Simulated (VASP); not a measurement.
A run of VASP 6.6.1:

INCAR

```
SYSTEM = MoRu3W
PREC = Accurate
ENCUT = 500
EDIFF = 1E-6
ISMEAR = 0
SIGMA = 0.1
LREAL = .FALSE.
LASPH = .TRUE.
NELM = 200
ALGO = Normal
ISIF = 2
LWAVE = .FALSE.
LCHARG = .TRUE.
ISPIN = 2
MAGMOM = 1 1 1 1 0
LORBIT = 11
LMAXMIX = 4
GGA = PE
LELF = .TRUE.
LVHAR = .TRUE.
NBANDS = 47
GGA_COMPAT = .FALSE.
```

Contents of KPOINTS:

```
Automatic mesh
0
G
  4 4 4
  0 0 0
```

POSCAR

```
MoRu3W
1.0
    4.5329986921      0.0000000000      0.0000000000
    0.0000000000      4.5329986921      0.0000000000
    0.0000000000      0.0000000000      4.5329986921
Mo Ru W
1 3 1
Direct
    0.5000000000      0.5000000000      0.5000000000
    0.0000000000      0.5000000000      0.5000000000
    0.5000000000      0.0000000000      0.5000000000
    0.5000000000      0.5000000000      0.0000000000
    0.0000000000      0.0000000000      0.0000000000
```

Potentials or basis: VASP PAW PBE potentials, release 64 (Mo_sv, Ru_pv, W_sv).

Launch:

```console
$ cat potpaw_PBE.64/Mo_sv/POTCAR potpaw_PBE.64/Ru_pv/POTCAR potpaw_PBE.64/W_sv/POTCAR > POTCAR
$ mpirun -np 1 vasp_std > vasp.out
```

Hardware: 1 thread of Oxide Virtual Turin-like Processor, with other jobs on the host.

Question: Estimate the wall time of this run.

Answer: Run time: 2.4 min on 1 thread of Oxide Virtual Turin-like Processor, with other jobs on the host, peak memory 0.23 GiB. Counts: scf iterations 27, k points 10.
